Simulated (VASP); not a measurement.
# Ti16Si32H (a cell with a defect) in VASP: further runs, part 2 of 3

VASP 6.6.1.

## (4) Single point, PBE

Input file INCAR:

```
SYSTEM = Ti16Si32H
  PREC = Accurate
  ENCUT = 520
  EDIFF = 1E-6
  ISMEAR = 1
  SIGMA = 0.1
  LREAL = Auto
  LASPH = .True.
  NELM = 60
  ALGO = Normal
  ISIF = 2
  LWAVE = .False.
  LCHARG = .True.
  GGA = PE
  LELF = .True.
  LVHAR = .True.
  NBANDS = 190
```

Input file KPOINTS:

```
regular mesh
0
Gamma
  1 1 1
  0 0 0
```

Input file POSCAR:

```
Ti16Si32H
1.0
    4.8081252100      8.2721766700      0.0000000000
    4.8081252100     -8.2721766700      0.0000000000
   -4.8081252100      0.0000000000     -8.5559772500
Ti Si H
16 32 1
Direct
    0.2492035481      0.2504989750     -0.0013792697
    0.3753371816      0.1252355358      0.2496909397
    0.2502249135      0.2523177121      0.4992163812
    0.3762252889      0.1255974212      0.7502480211
    0.2488193746      0.7486498503     -0.0019354890
    0.3791479507      0.6297098140      0.2529922575
    0.2492609223      0.7494605874      0.4981698613
    0.3771153458      0.6275079671      0.7515076083
    0.7468671114      0.2474209360     -0.0033313553
    0.8770026915      0.1288435011      0.2516133385
    0.7509953134      0.2503655318      0.4993341935
    0.8779506494      0.1277558400      0.7530148587
    0.7483666131      0.7501710959     -0.0007452100
    0.8750927113      0.6268958845      0.2504377861
    0.7493964065      0.7508221498      0.5003317418
    0.8769830752      0.6260458573      0.7509249747
    0.4110907678      0.0853532857     -0.0016492564
    0.0872073363      0.4159344789      0.0024321009
    0.0218683509      0.4560643483      0.2490089604
    0.2112658728      0.2852408403      0.2477086998
    0.4136120436      0.0875661783      0.4995224830
    0.0863415796      0.4135908766      0.5024598447
    0.0376926341      0.4620253267      0.7513507589
    0.2138567172      0.2895910765      0.7499407505
    0.4106729122      0.5842116381     -0.0025720031
    0.0877731354      0.9141480150     -0.0011311391
    0.0385488830      0.9624729365      0.2500690380
    0.2125685354      0.7931875419      0.2492766095
    0.4305756618      0.5842306248      0.5073045280
    0.0871070054      0.9150282736      0.4991824867
    0.0406624086      0.9626117702      0.7503271470
    0.2122316907      0.7900218167      0.7498291326
    0.9125329132      0.0873977315      0.0007879871
    0.5869412721      0.4139083381     -0.0010417279
    0.5398707622      0.4624085627      0.2497044975
    0.7064290881      0.2877982805      0.2487833871
    0.9148433676      0.0871749953      0.5002036442
    0.5884553529      0.4128314442      0.4985145326
    0.5396096533      0.4625662069      0.7505933936
    0.7135537023      0.2907843226      0.7502094515
    0.9119978913      0.5866661065     -0.0008589317
    0.5876450141      0.9152938432      0.0001579013
    0.5383457157      0.9616518344      0.2493150622
    0.7142261787      0.7919250754      0.2522629428
    0.9128118474      0.5871172803      0.4992440811
    0.5911843924      0.9195745016      0.5020091656
    0.5372820856      0.9599559645      0.7497134240
    0.7199696851      0.7952683670      0.7549144664
    0.2653141346      0.5831192426      0.3739902417
```

Run with:

```bash
$ cat potpaw_PBE.64/Ti_sv/POTCAR potpaw_PBE.64/Si/POTCAR potpaw_PBE.64/H/POTCAR > POTCAR
$ mpirun -np 1 vasp_gam > vasp.out
```

Wall time 2.8 min (1 thread of AMD EPYC 9R45 (Zen 5), shared host); peak memory 0.77 GiB.

Results (log left out):

- Free energy: -329.0113 eV
- Pressure: -0.8 GPa
- Largest force: 0.029 eV/Å
- Band gap on the k mesh: zero (an odd number of electrons rules out a gap without spin polarisation)

Forces on the atoms (eV/Å):
```
Ti   0.002 -0.010  0.004
Ti   0.013 -0.004  0.012
Ti   0.001 -0.013 -0.009
Ti   0.012  0.001 -0.008
Ti   0.002 -0.003  0.006
Ti   0.015  0.006  0.015
Ti  -0.003 -0.011 -0.007
Ti  -0.008  0.000  0.000
Ti  -0.013  0.004  0.005
Ti   0.019  0.005  0.004
Ti  -0.001 -0.010  0.001
Ti   0.001  0.009 -0.015
Ti  -0.003  0.004  0.008
Ti   0.007 -0.006 -0.003
Ti   0.012 -0.024 -0.009
Ti   0.016  0.009 -0.009
Si  -0.007  0.012  0.001
Si  -0.003 -0.005 -0.003
Si  -0.010 -0.005  0.005
Si  -0.003  0.003  0.002
Si   0.000  0.001 -0.002
Si   0.009  0.007  0.000
Si   0.002  0.007  0.003
Si   0.002 -0.006 -0.003
Si  -0.005 -0.013 -0.005
Si  -0.004  0.019  0.000
Si  -0.002  0.006 -0.001
Si  -0.004  0.003 -0.005
Si  -0.008  0.008  0.015
Si  -0.003 -0.004  0.001
Si  -0.009 -0.011 -0.001
Si   0.000  0.014 -0.001
Si  -0.006 -0.010  0.005
Si  -0.001  0.017  0.001
Si  -0.001  0.009 -0.001
Si   0.004 -0.007  0.000
Si  -0.005  0.007 -0.001
Si  -0.008 -0.010 -0.001
Si  -0.002 -0.009  0.003
Si   0.005  0.009  0.008
Si  -0.001  0.007  0.002
Si   0.008 -0.001 -0.007
Si  -0.002 -0.005  0.003
Si  -0.007  0.002  0.008
Si   0.001 -0.004  0.000
Si   0.002  0.003 -0.008
Si  -0.003 -0.006  0.011
Si   0.000 -0.003 -0.005
H   -0.010  0.012 -0.018
```

Stress tensor (GPa, compression positive):
```
 0.26  0.49 -0.26
 0.49 -1.41 -0.12
-0.26 -0.12 -1.14
```

Levels at points of the mesh, in eV from the Fermi level:
```tsv
k point	band 157	band 158	band 159	band 160	band 161	band 162	band 163	band 164	band 165	band 166
(0.00, 0.00, 0.00)	-0.36	-0.12	-0.10	-0.05	-0.01	0.56	0.60	0.69	0.74	0.76
```

Caveat: the k points lie up to 0.84 Å⁻¹ apart, too coarse for converged energies and pressures of a metal; an odd number of electrons without spin polarisation forces a metal; a magnetic or distorted state may lie lower.

## (5) Single point, PBE

Input file INCAR:

```
ALGO = Normal ; EDIFF = 1E-6
ENCUT = 520 ; GGA = PE
ISIF = 2 ; ISMEAR = 1
LASPH = T ; LCHARG = F
LREAL = Auto ; LWAVE = F
NBANDS = 190 ; NELM = 60
PREC = Accurate ; SIGMA = 0.1
```

Input file KPOINTS:

```
k-points
0
Gamma
  1 1 1
```

Input file POSCAR:

```
Ti16Si32H
1.0
    4.8081252100      8.2721766700      0.0000000000
    4.8081252100     -8.2721766700      0.0000000000
   -4.8081252100      0.0000000000     -8.5559772500
Ti Si H
16 32 1
Direct
    0.2486456627      0.2514999295     -0.0021152464
    0.3736550327      0.1240299241      0.2479079757
    0.2483572567      0.2503275966      0.4983549950
    0.3734588190      0.1255748482      0.7490566902
    0.2479171332      0.7498450013     -0.0021866585
    0.3768834699      0.6252861676      0.2510901955
    0.2453010565      0.7510002415      0.4993475175
    0.3753433308      0.6275086415      0.7512127268
    0.7464755642      0.2484188659     -0.0039008986
    0.8743199295      0.1247393478      0.2494236412
    0.7506084280      0.2511241731      0.4985050656
    0.8766275347      0.1283625681      0.7523999669
    0.7481821076      0.7507894020     -0.0019415666
    0.8733730202      0.6248355334      0.2486308621
    0.7466618350      0.7501733654      0.4991063996
    0.8747454648      0.6262038678      0.7504591016
    0.4106741874      0.0866478632     -0.0020330816
    0.0877838996      0.4164493898      0.0005739847
    0.0304854428      0.4580055673      0.2470183052
    0.2069091942      0.2858556464      0.2464384767
    0.4132858604      0.0868093950      0.4989074743
    0.0868376126      0.4149064037      0.4991488260
    0.0366385059      0.4627230953      0.7497211379
    0.2125164598      0.2907753058      0.7494018290
    0.4121860475      0.5873009003     -0.0013856979
    0.0864979644      0.9141891844     -0.0019747598
    0.0376434747      0.9615740561      0.2479540254
    0.2104839509      0.7894495837      0.2486427836
    0.4292418300      0.5705295523      0.5068335122
    0.0843200640      0.9151287222      0.4974329496
    0.0377724754      0.9623083388      0.7491555684
    0.2106083791      0.7903797248      0.7501069501
    0.9119318275      0.0882105420     -0.0000250118
    0.5857208321      0.4134959079     -0.0016690086
    0.5387995397      0.4609436107      0.2484430402
    0.7099728527      0.2889036300      0.2483854197
    0.9156067926      0.0881290594      0.4999808759
    0.5879676686      0.4105988746      0.4976084994
    0.5376936014      0.4612568876      0.7505773814
    0.7115489953      0.2902435592      0.7486109199
    0.9099617782      0.5861758985     -0.0021885285
    0.5873089706      0.9151341741     -0.0010728173
    0.5374738355      0.9630618205      0.2476009389
    0.7106781266      0.7893837716      0.2494601070
    0.9133196321      0.5886535730      0.4993406218
    0.5947288276      0.9243104007      0.4993916972
    0.5348500048      0.9601907755      0.7472060541
    0.7164184312      0.7956175375      0.7533327651
    0.3328837800      0.6468854151      0.4175055515
```

Potentials or basis: VASP PAW PBE potentials, release 64 (Ti_sv, Si, H).

Run with:

```bash
$ cat potpaw_PBE.64/Ti_sv/POTCAR potpaw_PBE.64/Si/POTCAR potpaw_PBE.64/H/POTCAR > POTCAR
$ mpirun -np 1 vasp_gam > vasp.out
```

OUTCAR:

```text
EDIFF = 1E-6
   ENCUT = 520
   GGA = PE
   ISIF = 2
   ISMEAR = 1
   LASPH = T
   LREAL = Auto
   NELM = 60
   PREC = Accurate

 ion  position               nearest neighbor table
   1  0.249  0.251  0.998-  24 2.52  31 2.53  20 2.54  35 2.54  18 2.70  17 2.70  25 2.79  34 2.80
                            26 2.81  33 2.81
   2  0.374  0.124  0.248-  38 2.53  26 2.53  17 2.53  21 2.54  43 2.69  20 2.72  28 2.78  27 2.79
                            36 2.79  35 2.80
   3  0.248  0.250  0.498-  24 2.53  27 2.54  20 2.54  39 2.55  29 2.64  22 2.70  21 2.72  37 2.77
                            30 2.78  38 2.83
   4  0.373  0.126  0.749-  17 2.53  34 2.53  21 2.54  30 2.55  24 2.70  47 2.70  39 2.78  32 2.79
                            31 2.79  40 2.81
   5  0.248  0.750  0.998-  23 2.52  32 2.52  28 2.54  43 2.54  26 2.69  25 2.70  18 2.78  17 2.80
                            41 2.81  42 2.82
   6  0.377  0.625  0.251-  49 1.77  18 2.54  25 2.54  46 2.58  29 2.67  35 2.70  28 2.73  44 2.78
                            20 2.80  43 2.82  19 2.86
   7  0.245  0.751  0.499-  49 1.76  32 2.53  47 2.53  28 2.54  19 2.57  30 2.69  45 2.76  21 2.79
                            22 2.79  46 2.90  29 3.02
   8  0.375  0.628  0.751-  25 2.52  42 2.52  22 2.55  29 2.56  32 2.71  39 2.72  47 2.78  24 2.79
                            23 2.81  48 2.83
   9  0.746  0.248  0.996-  19 2.52  40 2.53  47 2.53  36 2.55  33 2.69  34 2.70  42 2.78  17 2.80
[... 25 lines left out ...]
  22  0.087  0.415  0.499-  10 2.54   8 2.55  19 2.58  23 2.59   3 2.70  37 2.72  11 2.79   7 2.79
                            29 2.82  45 2.87
  23  0.037  0.463  0.750-   5 2.52  11 2.53  18 2.58  22 2.59  16 2.69  40 2.70  32 2.72  12 2.79
                             8 2.81  24 2.88
  24  0.213  0.291  0.749-   1 2.52   3 2.53  25 2.57  37 2.57   4 2.70  39 2.70  31 2.73   8 2.79
                            12 2.81  23 2.88
  25  0.412  0.587  0.999-   8 2.52   6 2.54  24 2.57  44 2.59   5 2.70  18 2.71  42 2.73   1 2.79
                            13 2.80  34 2.87
  26  0.086  0.914  0.998-  16 2.52   2 2.53  31 2.57  27 2.58   5 2.69  17 2.70  41 2.73   1 2.81
                            13 2.81  33 2.88
  27  0.038  0.962  0.248-   3 2.54  13 2.54  30 2.57  26 2.58  10 2.70  20 2.70  44 2.73   2 2.79
                            14 2.80  28 2.85
  28  0.210  0.789  0.249-   5 2.54   7 2.54  21 2.58  41 2.59  43 2.73   6 2.73  19 2.75   2 2.78
                            14 2.80  27 2.85
  29  0.429  0.571  0.507-  49 1.65  48 2.52   8 2.56  20 2.58   3 2.64  38 2.64   6 2.67  15 2.68
                            22 2.82  46 2.97  39 3.00   7 3.02  35 3.12
  30  0.084  0.915  0.497-  14 2.54   4 2.55  27 2.57  31 2.59   7 2.69  45 2.72  21 2.73   3 2.78
                            15 2.81  37 2.83
  31  0.038  0.962  0.749-   1 2.53  15 2.55  26 2.57  30 2.59  48 2.69  12 2.71  24 2.73   4 2.79
                            16 2.80  32 2.85
  32  0.211  0.790  0.750-   5 2.52   7 2.53  17 2.56  45 2.58  47 2.71   8 2.71  23 2.72   4 2.79
                            16 2.79  31 2.85
  33  0.912  0.088  1.000-  12 2.52  10 2.53  48 2.54  20 2.55   9 2.69  42 2.70  18 2.73  13 2.80
                             1 2.81  26 2.88
  34  0.586  0.413  0.998-   4 2.53  14 2.53  39 2.56  35 2.57   9 2.70  41 2.70  17 2.72   1 2.80
                            13 2.81  25 2.87
  35  0.539  0.461  0.248-  15 2.54   1 2.54  34 2.57  38 2.58   6 2.70  44 2.73  20 2.75  14 2.78
                             2 2.80  36 2.84  29 3.12
  36  0.710  0.289  0.248-  11 2.53   9 2.55  17 2.59  45 2.59  19 2.67  43 2.71  10 2.72  14 2.79
                             2 2.79  35 2.84
  37  0.916  0.088  0.500-  10 2.53  12 2.56  24 2.57  44 2.58  46 2.67  11 2.71  22 2.72   3 2.77
                            15 2.81  30 2.83
  38  0.588  0.411  0.498-   2 2.53  16 2.54  35 2.58  39 2.62  29 2.64  11 2.66  21 2.70  45 2.70
[... 6 lines left out ...]
                             5 2.81  18 2.88
  42  0.587  0.915  0.999-   8 2.52  10 2.53  43 2.58  47 2.58  13 2.69  33 2.70  25 2.73   9 2.78
                             5 2.82  17 2.88
  43  0.537  0.963  0.248-  11 2.54   5 2.54  46 2.56  42 2.58   2 2.69  36 2.71  28 2.73  10 2.79
                             6 2.82  44 2.87
  44  0.711  0.789  0.249-  15 2.54  13 2.54  37 2.58  25 2.59  14 2.71  27 2.73  35 2.73   6 2.78
                            10 2.79  43 2.87
  45  0.913  0.589  0.499-  14 2.53  16 2.55  32 2.58  36 2.59  38 2.70  15 2.71  30 2.72   7 2.76
[... 208 lines left out ...]
   ISTART =      0    job   : 0-new  1-cont  2-samecut
   ICHARG =      2    charge: 1-file 2-atom 10-const
   ISPIN  =      1    spin polarized calculation?
   LNONCOLLINEAR =      F non collinear calculations
   LSORBIT =      F    spin-orbit coupling
   LASPH  =      T    aspherical Exc in radial PAW
   ENCUT  =  520.0 eV  38.22 Ry    6.18 a.u.  17.79 17.79 18.25*2*pi/ulx,y,z
   NELM   =     60;   NELMIN=  2; NELMDL= -5     # of ELM steps
   EDIFF  = 0.1E-05   stopping-criterion for ELM
   LREAL  =      T    real-space projection
   EDIFFG = 0.1E-04   stopping-criterion for IOM
   NSW    =      0    number of steps for IOM
[... 5 lines left out ...]
   TEBEG  =    0.0;   TEEND  =   0.0 temperature during run
   PSTRESS=    0.0 pullay stress
   NELECT =     321.0000    total number of electrons
   NUPDOWN=      -1.0000    fix difference up-down
   EMIN   =  10.00;   EMAX   =-10.00  energy-range for DOS
   EFERMI =   0.00;   METHOD = LEGACY
   ISMEAR =     1;   SIGMA  =   0.10  broadening in eV -4-tet -1-fermi 0-gaus
   EFERMI_NEDOS =   21; number of points for ismear=-14 and -15
   IALGO  =     38    algorithm
   IMIX   =      4    mixing-type and parameters
     AMIX     =   0.40;   BMIX     =  1.00
     AMIX_MAG =   1.60;   BMIX_MAG =  1.00
  volume/ion in A,a.u.               =      13.89        93.73
  Fermi-wavevector in a.u.,A,eV,Ry     =   1.274319  2.408113 22.094345  1.623889
  Thomas-Fermi vector in A             =   2.407093
   LORBIT       =      0    0 simple, 1 ext, 2 COOP (PROOUT), +10 PAW based schemes
   GGA     = PE    functional components
   LHFCALC =     F    Hartree Fock is set to
   AEXX    =    0.0000 exact exchange contribution
   IVDW    =     0    specifies the selected vdW correction
   LEPSILON=     F    determine dielectric tensor
   LRPA    =     F    only Hartree local field effects (RPA)
 non-spin polarized calculation
 Methfessel and Paxton  Order N= 1 SIGMA  =   0.10
  energy-cutoff  :      520.00
  volume of cell :      680.61
 maximum number of plane-waves:      9169
 NGX is ok and might be reduce to    70

 number of electron     321.0000003 magnetization

 Free energy of the ion-electron system (eV)
  ---------------------------------------------------
  ext. energy  EPLUGINS =         0.00000000
  ---------------------------------------------------
  free energy    TOTEN  =      -328.94261955 eV

  energy without entropy =     -328.92219449  energy(sigma->0) =     -328.93581120

 E-fermi :  10.4497     XC(G=0): -11.6831

 val. band max:       10.4386748105   @ k =   0.0000   0.0000   0.0000
 cond. band min:      10.9927296054   @ k =   0.0000   0.0000   0.0000
 fundamental gap:      0.5540547949
 Fermi energy:        10.4496933990

 k-point     1 :       0.0000    0.0000    0.0000
  band No.  band energies     occupation
      1     -45.9837      2.00000
      2     -45.9635      2.00000
      3     -45.9426      2.00000
      4     -45.9390      2.00000
      5     -45.9294      2.00000
      6     -45.9238      2.00000
[... 164 lines left out ...]
    171      11.4115     -0.00000
    172      11.4269     -0.00000
 [bands above 172 left out]

------------------------ aborting loop because EDIFF is reached ----------------------------------------

  FORCE on cell =-STRESS in cart. coord.  units (eV):
  Direction    XX          YY          ZZ          XY          YZ          ZX
  --------------------------------------------------------------------------------------
  -------------------------------------------------------------------------------------
  Total        1.4079141     -5.3079514     -4.7424804      0.7044881     -0.2122885     -0.3105081
  in kB        3.3142981    -12.4951748    -11.1640286      1.6583992     -0.4997375     -0.7309512
  external PRESSURE =      -6.7816351 kB  Pullay stress =       0.0000000 kB

 VOLUME and BASIS-vectors are now :
 -----------------------------------------------------------------------------
  energy-cutoff  :      520.00
  volume of cell :      680.61
      direct lattice vectors                 reciprocal lattice vectors
     4.808125210  8.272176670  0.000000000     0.103990636  0.060443583 -0.058438678
     4.808125210 -8.272176670  0.000000000     0.103990636 -0.060443583 -0.058438678
    -4.808125210  0.000000000 -8.555977250     0.000000000  0.000000000 -0.116877356

 POSITION                                       TOTAL-FORCE (eV/Angst)
 -----------------------------------------------------------------------------------
     -2.39319     -0.02361     -8.53788         0.003178     -0.003849     -0.003538
      1.20096      2.06494     -2.12110         0.001789     -0.005572      0.005347
      0.00159     -0.01630     -4.26391         0.010387     -0.009179      0.001771
     -1.20214      2.05054     -6.40891         0.003005     -0.010038      0.000078
     -0.00025     -4.15204     -8.53727         0.003627      0.001135      0.000233
      3.61128     -2.05483     -2.14832         0.006268      0.011260      0.009839
[... 41 lines left out ...]
      3.64794     -0.65515     -6.44550         0.002416     -0.001311     -0.003961
      2.70343     -2.59748     -3.57217        -0.046820      0.013237      0.016927
 -----------------------------------------------------------------------------------
    total drift:                               -0.003135     -0.069231      0.019547

  FREE ENERGIE OF THE ION-ELECTRON SYSTEM (eV)
  ---------------------------------------------------
  free  energy   TOTEN  =      -328.9426195535 eV

  energy  without entropy=     -328.9221944942  energy(sigma->0) =     -328.93581120
```

It took 2.8 min on 1 thread of AMD EPYC 9R45 (Zen 5), shared host; peak memory 0.76 GiB.

What came out:

```
Free energy            : -328.9426 eV
Pressure               : -0.7 GPa
Largest force          : 0.052 eV/Å
Band gap on the k mesh : zero (an odd number of electrons rules out a gap without spin polarisation)
```

Forces on the atoms (eV/Å):
```
Ti   0.003 -0.004 -0.004
Ti   0.002 -0.006  0.005
Ti   0.010 -0.009  0.002
Ti   0.003 -0.010  0.000
Ti   0.004  0.001  0.000
Ti   0.006  0.011  0.010
Ti   0.009 -0.019 -0.004
Ti   0.004 -0.006 -0.012
Ti  -0.005 -0.005 -0.004
Ti  -0.001 -0.005  0.014
Ti  -0.014  0.003  0.000
Ti   0.007 -0.003 -0.004
Ti  -0.001 -0.004 -0.013
Ti  -0.004 -0.015  0.016
Ti  -0.004 -0.003 -0.003
Ti   0.014 -0.015  0.000
Si   0.003  0.006 -0.003
Si  -0.005  0.000 -0.006
Si   0.008  0.000  0.000
Si  -0.007  0.004 -0.001
Si   0.003  0.000 -0.001
Si   0.002  0.002 -0.002
Si   0.000  0.005  0.000
Si   0.001  0.000  0.004
Si   0.006 -0.001  0.000
Si  -0.002  0.008 -0.004
Si  -0.001  0.004  0.004
Si  -0.004  0.006 -0.002
Si   0.005  0.012  0.010
Si   0.005 -0.005 -0.003
Si   0.002  0.007  0.002
Si  -0.002 -0.001 -0.003
Si   0.004 -0.006 -0.005
Si  -0.001  0.009 -0.004
Si   0.004  0.005  0.005
Si  -0.004  0.003  0.006
Si  -0.003 -0.001 -0.003
Si   0.001 -0.001 -0.005
Si   0.001  0.004  0.002
Si   0.000 -0.001  0.003
Si   0.002  0.005 -0.004
Si  -0.002  0.001 -0.009
Si  -0.001  0.003  0.001
Si  -0.001  0.005  0.005
Si   0.000  0.002 -0.006
Si   0.000 -0.006 -0.002
Si  -0.002  0.006  0.002
Si   0.002 -0.001 -0.004
H   -0.047  0.013  0.017
```

Caveat: the k points lie up to 0.84 Å⁻¹ apart, too coarse for converged energies and pressures of a metal; an odd number of electrons without spin polarisation forces a metal; a magnetic or distorted state may lie lower.

(Continued in part 3 of 3.)

The gap in the log of VASP goes by the Fermi energy; the results here count the filled bands.